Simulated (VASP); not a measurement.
# Na in VASP: single point with PBE

Aim: the single point of Na with PBE.

Everything below comes from runs of VASP 6.6.1. Logs are shortened: lines on timing, memory, paths and dates and some standing lists are left out, and cuts for length are marked.

## (1) The cell of the first run

The cell holds a sublattice, 1 atom: a = 7.446 Å, b = 7.446 Å, c = 7.446 Å, α = 60.00°, β = 60.00°, γ = 60.00°.

## (2) Single point, PBE

INCAR reads:

```
PREC = Accurate
ENCUT = 400
EDIFF = 1E-6
ISMEAR = 0
SIGMA = 0.1
LREAL = F
LASPH = T
NELM = 120
ALGO = Normal
ISIF = 2
LWAVE = F
LCHARG = F
GGA = PE
NBANDS = 10
GGA_COMPAT = F
```

KPOINTS reads:

```
regular mesh
0
Gamma
  4 4 4
```

POSCAR reads:

```
Na
1.0
    0.0000000000      5.2651320000      5.2651320000
    5.2651320000      0.0000000000      5.2651320000
    5.2651320000      5.2651320000      0.0000000000
Na
1
Direct
    0.5000000000      0.5000000000      0.5000000000
```

Potentials or basis: VASP PAW PBE potentials, release 64 (Na_pv).

Run with:

```
$ cat potpaw_PBE.64/Na_pv/POTCAR > POTCAR
$ mpirun -np 1 vasp_std > vasp.out
```

OUTCAR:

```text
PREC = Accurate
   ENCUT = 400
   EDIFF = 1E-6
   ISMEAR = 0
   LREAL = F
   LASPH = T
   NELM = 120
   ISIF = 2
   GGA = PE

 ion  position               nearest neighbor table
   1  0.500  0.500  0.500-

  LATTYP: Found a face centered cubic cell.
 ALAT       =    10.5302640000

  Lattice vectors:

 A1 = (   0.0000000000,   5.2651320000,   5.2651320000)
 A2 = (   5.2651320000,   0.0000000000,   5.2651320000)
 A3 = (   5.2651320000,   5.2651320000,   0.0000000000)

Analysis of symmetry for initial positions (statically):
=====================================================================
 Subroutine PRICEL returns:
 Original cell was already a primitive cell.

 Routine SETGRP: Setting up the symmetry group for a
 face centered cubic supercell.

 Subroutine GETGRP returns: Found 48 space group operations
 (whereof 48 operations were pure point group operations)
 out of a pool of 48 trial point group operations.

The static configuration has the point symmetry O_h .

Analysis of symmetry for dynamics (positions and initial velocities):
=====================================================================
 Subroutine PRICEL returns:
 Original cell was already a primitive cell.

 Routine SETGRP: Setting up the symmetry group for a
 face centered cubic supercell.

 Subroutine GETGRP returns: Found 48 space group operations
 (whereof 48 operations were pure point group operations)
 out of a pool of 48 trial point group operations.

The dynamic configuration has the point symmetry O_h .

 Subroutine INISYM returns: Found 48 space group operations
 (whereof 48 operations are pure point group operations),
 and found     1 'primitive' translations

----------------------------------------------------------------------------------------

                                     Primitive cell

  volume of cell :     291.9159

  direct lattice vectors                    reciprocal lattice vectors
     0.000000000  5.265132000  5.265132000    -0.094964381  0.094964381  0.094964381
     5.265132000  0.000000000  5.265132000     0.094964381 -0.094964381  0.094964381
     5.265132000  5.265132000  0.000000000     0.094964381  0.094964381 -0.094964381

  length of vectors
     7.446021082  7.446021082  7.446021082     0.164483132  0.164483132  0.164483132

  position of ions in fractional coordinates (direct lattice)
     0.500000000  0.500000000  0.500000000

  ion indices of the primitive-cell ions
   primitive index   ion index
                 1           1

----------------------------------------------------------------------------------------

 KPOINTS: regular mesh

Automatic generation of k-mesh.
 Grid dimensions read from file:
 generate k-points for:    4    4    4

 Generating k-lattice:

  Cartesian coordinates                     Fractional coordinates (reciprocal lattice)
    -0.023741095  0.023741095  0.023741095     0.250000000  0.000000000  0.000000000
     0.023741095 -0.023741095  0.023741095     0.000000000  0.250000000  0.000000000
     0.023741095  0.023741095 -0.023741095     0.000000000  0.000000000  0.250000000

  Length of vectors
     0.041120783  0.041120783  0.041120783

  Shift w.r.t. Gamma in fractional coordinates (k-lattice)
     0.000000000  0.000000000  0.000000000

 Subroutine IBZKPT returns following result:
 ===========================================

 Found      8 irreducible k-points:

 Following reciprocal coordinates:
            Coordinates               Weight
  0.000000  0.000000  0.000000      1.000000
  0.250000  0.000000  0.000000      8.000000
  0.500000  0.000000  0.000000      4.000000
  0.250000  0.250000  0.000000      6.000000
  0.500000  0.250000  0.000000     24.000000
 -0.250000  0.250000  0.000000     12.000000
  0.500000  0.500000  0.000000      3.000000
 -0.250000  0.500000  0.250000      6.000000
   k-points           NKPTS =      8   k-points in BZ     NKDIM =      8   number of bands    NBANDS=     10
   number of dos      NEDOS =    301   number of ions     NIONS =      1
   total plane-waves  NPLWV = 125000
   dimension x,y,z NGX =    50 NGY =   50 NGZ =   50
   dimension x,y,z NGXF=   100 NGYF=  100 NGZF=  100
   ions per type =               1
   NGX,Y,Z   is equivalent  to a cutoff of  11.16, 11.16, 11.16 a.u.
   NGXF,Y,Z  is equivalent  to a cutoff of  22.33, 22.33, 22.33 a.u.
 SYSTEM =  unknown system
   PREC   = accura    normal or accurate (medium, high low for compatibility)
   ISTART =      0    job   : 0-new  1-cont  2-samecut
   ICHARG =      2    charge: 1-file 2-atom 10-const
   ISPIN  =      1    spin polarized calculation?
   LNONCOLLINEAR =      F non collinear calculations
   LSORBIT =      F    spin-orbit coupling
   LASPH  =      T    aspherical Exc in radial PAW
   ENCUT  =  400.0 eV  29.40 Ry    5.42 a.u.  12.14 12.14 12.14*2*pi/ulx,y,z
   NELM   =    120;   NELMIN=  2; NELMDL= -5     # of ELM steps
   EDIFF  = 0.1E-05   stopping-criterion for ELM
   LREAL  =      F    real-space projection
   EDIFFG = 0.1E-04   stopping-criterion for IOM
   NSW    =      0    number of steps for IOM
   IBRION =     -1    ionic relax: 0-MD 1-quasi-New 2-CG
   NFREE  =      0    steps in history (QN), initial steepest desc. (CG)
   ISIF   =      2    stress and relaxation
   ISYM   =      2    0-nonsym 1-usesym 2-fastsym
   POTIM  = 0.5000    time-step for ionic-motion
   TEBEG  =    0.0;   TEEND  =   0.0 temperature during run
   PSTRESS=    0.0 pullay stress
   NELECT =       7.0000    total number of electrons
   NUPDOWN=      -1.0000    fix difference up-down
   EMIN   =  10.00;   EMAX   =-10.00  energy-range for DOS
   EFERMI =   0.00;   METHOD = LEGACY
   ISMEAR =     0;   SIGMA  =   0.10  broadening in eV -4-tet -1-fermi 0-gaus
   EFERMI_NEDOS =   21; number of points for ismear=-14 and -15
   IALGO  =     38    algorithm
   IMIX   =      4    mixing-type and parameters
     AMIX     =   0.40;   BMIX     =  1.00
     AMIX_MAG =   1.60;   BMIX_MAG =  1.00
  volume/ion in A,a.u.               =     291.92      1969.95
  Fermi-wavevector in a.u.,A,eV,Ry     =   0.472087  0.892114  3.032271  0.222866
  Thomas-Fermi vector in A             =   1.465091
   LORBIT       =      0    0 simple, 1 ext, 2 COOP (PROOUT), +10 PAW based schemes
   GGA     = PE    functional components
   LHFCALC =     F    Hartree Fock is set to
   AEXX    =    0.0000 exact exchange contribution
   IVDW    =     0    specifies the selected vdW correction
   LEPSILON=     F    determine dielectric tensor
   LRPA    =     F    only Hartree local field effects (RPA)
 non-spin polarized calculation
 Gauss-broadening in eV      SIGMA  =   0.10
  energy-cutoff  :      400.00
  volume of cell :      291.92
 maximum number of plane-waves:      5346
 NGX is ok and might be reduce to    50
   NGX = 25   NGY = 25   NGZ = 25

 number of electron       7.0000015 magnetization

 Free energy of the ion-electron system (eV)
  ---------------------------------------------------
  ext. energy  EPLUGINS =         0.00000000
  ---------------------------------------------------
  free energy    TOTEN  =        -0.16926609 eV

  energy without entropy =       -0.14192482  energy(sigma->0) =       -0.15559546

 E-fermi :  -2.2124     XC(G=0):  -2.6402

 val. band max:       -2.2277968290   @ k =   0.5000   0.0000   0.0000
 cond. band min:      -2.1573542417   @ k =   0.5000   0.2500   0.0000
 fundamental gap:      0.0704425873
 Fermi energy:        -2.2123602508

 k-point     1 :       0.0000    0.0000    0.0000
  band No.  band energies     occupation
      1     -28.3304      2.00000
      2     -28.3304      2.00000
      3     -28.3304      2.00000
      4      -2.7165      2.00000
      5       0.8669      0.00000
      6       0.8669      0.00000
      7       0.8669      0.00000
      8       1.1666      0.00000
      9       2.0171      0.00000
     10       2.0171      0.00000

 k-point     2 :       0.2500    0.0000    0.0000
  band No.  band energies     occupation
      1     -28.3306      2.00000
      2     -28.3305      2.00000
      3     -28.3305      2.00000
      4      -2.5271      1.99999
      5      -0.2810      0.00000
      6       0.7237      0.00000
      7       0.7237      0.00000
      8       1.2884      0.00000
      9       2.1025      0.00000
     10       2.1025      0.00000

 k-point     3 :       0.5000    0.0000    0.0000
  band No.  band energies     occupation
      1     -28.3306      2.00000
      2     -28.3306      2.00000
      3     -28.3306      2.00000
      4      -2.2278      1.17281
      5      -1.0024      0.00000
      6       0.6324      0.00000
      7       0.6324      0.00000
      8       1.1166      0.00000
      9       1.8430      0.00000
     10       1.8430      0.00000

 k-point     4 :       0.2500    0.2500    0.0000
  band No.  band energies     occupation
      1     -28.3306      2.00000
      2     -28.3306      2.00000
      3     -28.3306      2.00000
      4      -2.4630      1.99961
      5      -0.1515      0.00000
      6       0.3979      0.00000
      7       0.3979      0.00000
      8       1.2343      0.00000
      9       1.3356      0.00000
     10       2.6513      0.00000

 k-point     5 :       0.5000    0.2500    0.0000
  band No.  band energies     occupation
      1     -28.3306      2.00000
      2     -28.3306      2.00000
      3     -28.3305      2.00000
      4      -2.1574      0.43663
      5      -0.7474      0.00000
      6      -0.1524      0.00000
      7       0.3216      0.00000
      8       1.0497      0.00000
      9       1.9353      0.00000
     10       2.5057      0.00000

 k-point     6 :      -0.2500    0.2500    0.0000
  band No.  band energies     occupation
      1     -28.3306      2.00000
      2     -28.3305      2.00000
      3     -28.3305      2.00000
      4      -2.2668      1.55868
      5      -0.5872      0.00000
      6      -0.2181      0.00000
      7       0.5882      0.00000
      8       1.3892      0.00000
      9       2.2495      0.00000
     10       2.3009      0.00000

 k-point     7 :       0.5000    0.5000    0.0000
  band No.  band energies     occupation
      1     -28.3306      2.00000
      2     -28.3306      2.00000
      3     -28.3306      2.00000
      4      -2.0499      0.02157
      5      -0.8307      0.00000
      6       0.1283      0.00000
      7       0.1283      0.00000
      8       0.6629      0.00000
      9       0.9049      0.00000
     10       3.8994      0.00000

 k-point     8 :      -0.2500    0.5000    0.2500
  band No.  band energies     occupation
      1     -28.3305      2.00000
      2     -28.3305      2.00000
      3     -28.3305      2.00000
      4      -2.0315      0.01054
      5      -0.5214      0.00000
      6      -0.5214      0.00000
      7      -0.2316      0.00000
      8       1.6900      0.00000
      9       2.1644      0.00000
     10       2.1644      0.00000

------------------------ aborting loop because EDIFF is reached ----------------------------------------

  FORCE on cell =-STRESS in cart. coord.  units (eV):
  Direction    XX          YY          ZZ          XY          YZ          ZX
  --------------------------------------------------------------------------------------
  -------------------------------------------------------------------------------------
  Total       -0.3215955     -0.3215955     -0.3215955      0.0000000     -0.0000000      0.0000000
  in kB       -1.7650733     -1.7650733     -1.7650733      0.0000000     -0.0000000      0.0000000
  external PRESSURE =      -1.7650733 kB  Pullay stress =       0.0000000 kB

 VOLUME and BASIS-vectors are now :
 -----------------------------------------------------------------------------
  energy-cutoff  :      400.00
  volume of cell :      291.92
      direct lattice vectors                 reciprocal lattice vectors
     0.000000000  5.265132000  5.265132000    -0.094964381  0.094964381  0.094964381
     5.265132000  0.000000000  5.265132000     0.094964381 -0.094964381  0.094964381
     5.265132000  5.265132000  0.000000000     0.094964381  0.094964381 -0.094964381

 POSITION                                       TOTAL-FORCE (eV/Angst)
 -----------------------------------------------------------------------------------
      5.26513      5.26513      5.26513        -0.000000      0.000000     -0.000000
 -----------------------------------------------------------------------------------
    total drift:                               -0.000000     -0.000000     -0.000000

  FREE ENERGIE OF THE ION-ELECTRON SYSTEM (eV)
  ---------------------------------------------------
  free  energy   TOTEN  =        -0.1692660935 eV

  energy  without entropy=       -0.1419248203  energy(sigma->0) =       -0.15559546
```

It took 47 s on 1 thread of AMD EPYC 7R13, shared host; peak memory 0.28 GiB.

What came out:

```
Free energy : -0.1693 eV
Pressure    : -0.2 GPa
```

Levels at points of the mesh, in eV from the Fermi level:
```csv
k point,band 1,band 2,band 3,band 4,band 5,band 6,band 7,band 8
"(0.00, 0.00, 0.00)",-26.12,-26.12,-26.12,-0.50,3.08,3.08,3.08,3.38
"(0.50, 0.00, 0.00)",-26.12,-26.12,-26.12,-0.02,1.21,2.84,2.84,3.33
"(0.50, 0.50, 0.00)",-26.12,-26.12,-26.12,0.16,1.38,2.34,2.34,2.88
```
